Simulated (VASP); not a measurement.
# C in VASP: single point with PBEsol+D3(BJ)

Aim: the single point of C with PBEsol+D3(BJ).

Program: VASP 6.6.1. These are calculated values, not measurements. Logs are shortened: lines on timing, memory, paths and dates and some standing lists are left out, and cuts for length are marked.

**1. The cell of the first run**

The cell holds a slab with vacuum, 8 atoms: a = 4.917 Å, b = 4.917 Å, c = 21.514 Å, α = 90.00°, β = 90.00°, γ = 120.00°.

**2. Single point, PBEsol+D3(BJ)**

File INCAR:

```
ALGO     = Normal         # electronic algorithm
DIPOL    = 0.5 0.5 0.690
EDIFF    = 1E-6           # SCF threshold, eV
ENCUT    = 520            # plane-wave cutoff, eV
GGA      = PS             # functional
GGA_COMPAT= F            
IDIPOL   = 3            
ISIF     = 2              # what is computed and relaxed
ISMEAR   = 0              # smearing method
IVDW     = 12             # dispersion correction
LASPH    = T              # aspherical terms in the spheres
LCHARG   = F              # write CHGCAR
LDIPOL   = T            
LREAL    = F              # projectors in reciprocal space
LWAVE    = F              # write WAVECAR
NBANDS   = 26             # bands
NELM     = 120            # most SCF steps
NELMDL   = -8           
PREC     = Accurate       # precision mode
SIGMA    = 0.04           # smearing width, eV
```

File KPOINTS:

```
k-points
0
Gamma
  9 9 1
```

File POSCAR:

```
C
1.0
    4.9167405487      0.0000000000      0.0000000000
   -2.4583702743      4.2580222190      0.0000000000
    0.0000000000      0.0000000000     21.5139327046
C
8
Direct
    0.8333075748     -0.0000501344      0.6901469118
    0.8333089575      0.5000257586      0.6901469118
    0.3333333333      0.0000000000      0.6898833489
    0.3333834677      0.5000243759      0.6901469118
   -0.0000501344      0.8333075748      0.6901469118
    0.0000000000      0.3333333333      0.6898833489
    0.5000257586      0.8333089575      0.6901469118
    0.5000243759      0.3333834677      0.6901469118
```

Potentials or basis: VASP PAW PBE potentials, release 64 (C).

Launch:

```console
cat potpaw_PBE.64/C/POTCAR > POTCAR
mpirun -np 1 vasp_std > vasp.out
```

OUTCAR:

```text
EDIFF = 1E-6
   ENCUT = 520
   GGA = PS
   ISIF = 2
   ISMEAR = 0
   IVDW = 12
   LASPH = T
   LREAL = F
   NELM = 120
   NELMDL = -8
   PREC = Accurate
 IVDW          = 12

 ion  position               nearest neighbor table
   1  0.833  1.000  0.690-   7 1.42   5 1.42   6 1.42
   2  0.833  0.500  0.690-   5 1.42   8 1.42   6 1.42
   3  0.333  0.000  0.690-   8 1.42   5 1.42   7 1.42
   4  0.333  0.500  0.690-   8 1.42   7 1.42   6 1.42
   5  1.000  0.833  0.690-   2 1.42   1 1.42   3 1.42
   6  0.000  0.333  0.690-   1 1.42   4 1.42   2 1.42
   7  0.500  0.833  0.690-   1 1.42   4 1.42   3 1.42
   8  0.500  0.333  0.690-   4 1.42   2 1.42   3 1.42

  LATTYP: Found a hexagonal cell.
 ALAT       =     4.9167405487
 C/A-ratio  =     4.3756493741

  Lattice vectors:

 A1 = (   4.9167405487,   0.0000000000,   0.0000000000)
 A2 = (  -2.4583702743,   4.2580222190,   0.0000000000)
 A3 = (   0.0000000000,   0.0000000000,  21.5139327046)

Analysis of symmetry for initial positions (statically):
=====================================================================
 Subroutine PRICEL returns:
 Original cell was already a primitive cell.

 Routine SETGRP: Setting up the symmetry group for a
 hexagonal supercell.

 Subroutine GETGRP returns: Found 12 space group operations
 (whereof  2 operations were pure point group operations)
 out of a pool of 24 trial point group operations.

The static configuration has the point symmetry C_1h.
 The point group associated with its full space group is C_6v.

Analysis of symmetry for dynamics (positions and initial velocities):
=====================================================================
 Subroutine PRICEL returns:
 Original cell was already a primitive cell.

 Routine SETGRP: Setting up the symmetry group for a
 hexagonal supercell.

 Subroutine GETGRP returns: Found 12 space group operations
 (whereof  2 operations were pure point group operations)
 out of a pool of 24 trial point group operations.

The dynamic configuration has the point symmetry C_1h.
 The point group associated with its full space group is C_6v.

 Subroutine INISYM returns: Found 12 space group operations
 (whereof  2 operations are pure point group operations),
 and found     1 'primitive' translations

----------------------------------------------------------------------------------------

                                     Primitive cell

  volume of cell :     450.4069

  direct lattice vectors                    reciprocal lattice vectors
     4.916740549  0.000000000  0.000000000     0.203386774  0.117425409  0.000000000
    -2.458370274  4.258022219  0.000000000     0.000000000  0.234850818  0.000000000
     0.000000000  0.000000000 21.513932705     0.000000000  0.000000000  0.046481506

  length of vectors
     4.916740549  4.916740549 21.513932705     0.234850818  0.234850818  0.046481506

  position of ions in fractional coordinates (direct lattice)
     0.833307575  0.999949866  0.690146912
     0.833308958  0.500025759  0.690146912
     0.333333333  0.000000000  0.689883349
     0.333383468  0.500024376  0.690146912
     0.999949866  0.833307575  0.690146912
     1.000000000  0.333333333  0.689883349
     0.500025759  0.833308958  0.690146912
     0.500024376  0.333383468  0.690146912

  ion indices of the primitive-cell ions
   primitive index   ion index
                 1           1
                 2           2
                 3           3
                 4           4
                 5           5
                 6           6
                 7           7
                 8           8

----------------------------------------------------------------------------------------

 KPOINTS: k-points

Automatic generation of k-mesh.
 Grid dimensions read from file:
 generate k-points for:    9    9    1

 Generating k-lattice:

  Cartesian coordinates                     Fractional coordinates (reciprocal lattice)
     0.022598530  0.013047268  0.000000000     0.111111111  0.000000000  0.000000000
     0.000000000  0.026094535  0.000000000     0.000000000  0.111111111  0.000000000
     0.000000000  0.000000000  0.046481506     0.000000000  0.000000000  1.000000000

  Length of vectors
     0.026094535  0.026094535  0.046481506

  Shift w.r.t. Gamma in fractional coordinates (k-lattice)
     0.000000000  0.000000000  0.000000000

 Subroutine IBZKPT returns following result:
 ===========================================

 Found     12 irreducible k-points:

 Following reciprocal coordinates:
            Coordinates               Weight
  0.000000  0.000000  0.000000      1.000000
  0.111111 -0.000000  0.000000      6.000000
  0.222222  0.000000  0.000000      6.000000
  0.333333  0.000000  0.000000      6.000000
  0.444444  0.000000  0.000000      6.000000
  0.111111  0.111111  0.000000      6.000000
  0.222222  0.111111  0.000000     12.000000
  0.333333  0.111111  0.000000     12.000000
  0.444444  0.111111  0.000000      6.000000
  0.222222  0.222222  0.000000      6.000000
  0.333333  0.222222  0.000000     12.000000
  0.333333  0.333333  0.000000      2.000000
   k-points           NKPTS =     12   k-points in BZ     NKDIM =     12   number of bands    NBANDS=     26
   number of dos      NEDOS =    301   number of ions     NIONS =      8
   total plane-waves  NPLWV = 256000
   dimension x,y,z NGX =    40 NGY =   40 NGZ =  160
   dimension x,y,z NGXF=    80 NGYF=   80 NGZF=  320
   ions per type =               8
   NGX,Y,Z   is equivalent  to a cutoff of  13.52, 13.52, 12.36 a.u.
   NGXF,Y,Z  is equivalent  to a cutoff of  27.05, 27.05, 24.73 a.u.
 SYSTEM =  unknown system
   PREC   = accura    normal or accurate (medium, high low for compatibility)
   ISTART =      0    job   : 0-new  1-cont  2-samecut
   ICHARG =      2    charge: 1-file 2-atom 10-const
   ISPIN  =      1    spin polarized calculation?
   LNONCOLLINEAR =      F non collinear calculations
   LSORBIT =      F    spin-orbit coupling
   LASPH  =      T    aspherical Exc in radial PAW
   ENCUT  =  520.0 eV  38.22 Ry    6.18 a.u.   9.14  9.14 40.00*2*pi/ulx,y,z
   NELM   =    120;   NELMIN=  2; NELMDL= -8     # of ELM steps
   EDIFF  = 0.1E-05   stopping-criterion for ELM
   LREAL  =      F    real-space projection
   EDIFFG = 0.1E-04   stopping-criterion for IOM
   NSW    =      0    number of steps for IOM
   IBRION =     -1    ionic relax: 0-MD 1-quasi-New 2-CG
   NFREE  =      0    steps in history (QN), initial steepest desc. (CG)
   ISIF   =      2    stress and relaxation
   ISYM   =      2    0-nonsym 1-usesym 2-fastsym
   POTIM  = 0.5000    time-step for ionic-motion
   TEBEG  =    0.0;   TEEND  =   0.0 temperature during run
   PSTRESS=    0.0 pullay stress
   NELECT =      32.0000    total number of electrons
   NUPDOWN=      -1.0000    fix difference up-down
   EMIN   =  10.00;   EMAX   =-10.00  energy-range for DOS
   EFERMI =   0.00;   METHOD = LEGACY
   ISMEAR =     0;   SIGMA  =   0.04  broadening in eV -4-tet -1-fermi 0-gaus
   EFERMI_NEDOS =   21; number of points for ismear=-14 and -15
   IALGO  =     38    algorithm
   IMIX   =      4    mixing-type and parameters
     AMIX     =   0.40;   BMIX     =  1.00
     AMIX_MAG =   1.60;   BMIX_MAG =  1.00
  volume/ion in A,a.u.               =      56.30       379.94
  Fermi-wavevector in a.u.,A,eV,Ry     =   0.678042  1.281313  6.255152  0.459741
  Thomas-Fermi vector in A             =   1.755829
   LORBIT       =      0    0 simple, 1 ext, 2 COOP (PROOUT), +10 PAW based schemes
   GGA     = PS    functional components
   LHFCALC =     F    Hartree Fock is set to
   AEXX    =    0.0000 exact exchange contribution
   IVDW    =    12    specifies the selected vdW correction
   LEPSILON=     F    determine dielectric tensor
   LRPA    =     F    only Hartree local field effects (RPA)
 non-spin polarized calculation
 Gauss-broadening in eV      SIGMA  =   0.04
  energy-cutoff  :      520.00
  volume of cell :      450.41
 maximum number of plane-waves:     12176
 NGX is ok and might be reduce to    40

 dipolmoment           0.000000      0.000000      0.000000 electrons x Angstroem

 number of electron      32.0000001 magnetization

 dipolmoment           0.000000      0.000000     -0.000002 electrons x Angstroem

 Free energy of the ion-electron system (eV)
  ---------------------------------------------------
  ext. energy  EPLUGINS =         0.00000000
  ---------------------------------------------------
  free energy    TOTEN  =       -77.12799529 eV

  energy without entropy =      -77.12688084  energy(sigma->0) =      -77.12743806

 E-fermi :  -2.8983     XC(G=0):  -2.0214

 val. band max:       -2.8983474091   @ k =   0.3333   0.3333   0.0000
 cond. band min:      -2.8983336793   @ k =   0.3333   0.3333   0.0000
 fundamental gap:      0.0000137298
 Fermi energy:        -2.8983405443

 k-point     1 :       0.0000    0.0000    0.0000
  band No.  band energies     occupation
      1     -22.4570      2.00000
      2     -17.1404      2.00000
      3     -17.1404      2.00000
      4     -17.1356      2.00000
      5     -16.1979      2.00000
      6     -16.1949      2.00000
[... 18 lines left out ...]
     25       4.1199      0.00000
     26       4.5361      0.00000

 k-point     2 :       0.1111   -0.0000    0.0000
  band No.  band energies     occupation
      1     -22.3836      2.00000
      2     -17.9300      2.00000
      3     -17.3821      2.00000
      4     -17.3799      2.00000
      5     -15.8327      2.00000
      6     -15.8318      2.00000
[... 18 lines left out ...]
     25       4.2204      0.00000
[... 260 lines left out ...]
     25       4.1556      0.00000
     26       4.2341      0.00000

 k-point    12 :       0.3333    0.3333    0.0000
  band No.  band energies     occupation
      1     -20.5003      2.00000
      2     -20.4963      2.00000
      3     -20.4963      2.00000
      4     -15.4601      2.00000
      5     -15.4601      2.00000
      6     -13.5693      2.00000
[... 18 lines left out ...]
     25       3.9859      0.00000
     26       3.9859      0.00000

------------------------ aborting loop because EDIFF is reached ----------------------------------------

 vacuum level on the upper side and lower side of the slab       (xc-potential included)        -0.137        -0.134

 Edisp (eV)   -0.39300

 E8    (eV) :    -0.2022

  FORCE on cell =-STRESS in cart. coord.  units (eV):
  Direction    XX          YY          ZZ          XY          YZ          ZX
  --------------------------------------------------------------------------------------
  -------------------------------------------------------------------------------------
  Total       0.49073     0.49073    -0.04394     0.00000    -0.00000    -0.00000
  in kB       1.74561     1.74561    -0.15630     0.00000    -0.00000    -0.00000
  external pressure =        1.11 kB  Pullay stress =        0.00 kB

 VOLUME and BASIS-vectors are now :
 -----------------------------------------------------------------------------
  energy-cutoff  :      520.00
  volume of cell :      450.41
      direct lattice vectors                 reciprocal lattice vectors
     4.916740549  0.000000000  0.000000000     0.203386774  0.117425409  0.000000000
    -2.458370274  4.258022219  0.000000000     0.000000000  0.234850818  0.000000000
     0.000000000  0.000000000 21.513932705     0.000000000  0.000000000  0.046481506

 POSITION                                       TOTAL-FORCE (eV/Angst)
 -----------------------------------------------------------------------------------
      1.63891      4.25781     14.84777         0.000000      0.017765     -0.024673
      2.86792      2.12912     14.84777         0.015385     -0.008883     -0.024673
      1.63891      0.00000     14.84210         0.000000     -0.000000      0.074019
      0.40991      2.12911     14.84777        -0.015385     -0.008883     -0.024673
      2.86792      3.54824     14.84777         0.015385      0.008883     -0.024673
     -0.81946      1.41934     14.84210         0.000000     -0.000000      0.074019
      0.40991      3.54825     14.84777        -0.015385      0.008883     -0.024673
      1.63891      1.41955     14.84777        -0.000000     -0.017765     -0.024673
 -----------------------------------------------------------------------------------
    total drift:                               -0.000042     -0.001287      0.000372

  FREE ENERGIE OF THE ION-ELECTRON SYSTEM (eV)
  ---------------------------------------------------
  free  energy   TOTEN  =       -77.5209914291 eV

  energy  without entropy=      -77.5198769806  energy(sigma->0) =      -77.52043420

 vacuum level on the upper side and lower side of the slab         1.274         1.276
```

It took 3.6 min on 1 thread of Intel Xeon (Emerald Rapids), shared host; peak memory 0.6 GiB.

What came out:

```yaml
Free_energy: -77.5210 eV
Largest_force: 0.074 eV/Å
Band_gap_on_the_k_mesh: zero (filled and empty bands touch)
Dispersion_energy_per_atom: -0.049 eV
```

Forces in eV/Å, atoms in the order of the input:
```
C    0.000  0.018 -0.025
C    0.015 -0.009 -0.025
C    0.000  0.000  0.074
C   -0.015 -0.009 -0.025
C    0.015  0.009 -0.025
C    0.000  0.000  0.074
C   -0.015  0.009 -0.025
C    0.000 -0.018 -0.025
```

Caveat: the PAW data sets were made with another functional, which shifts forces and pressure a little.
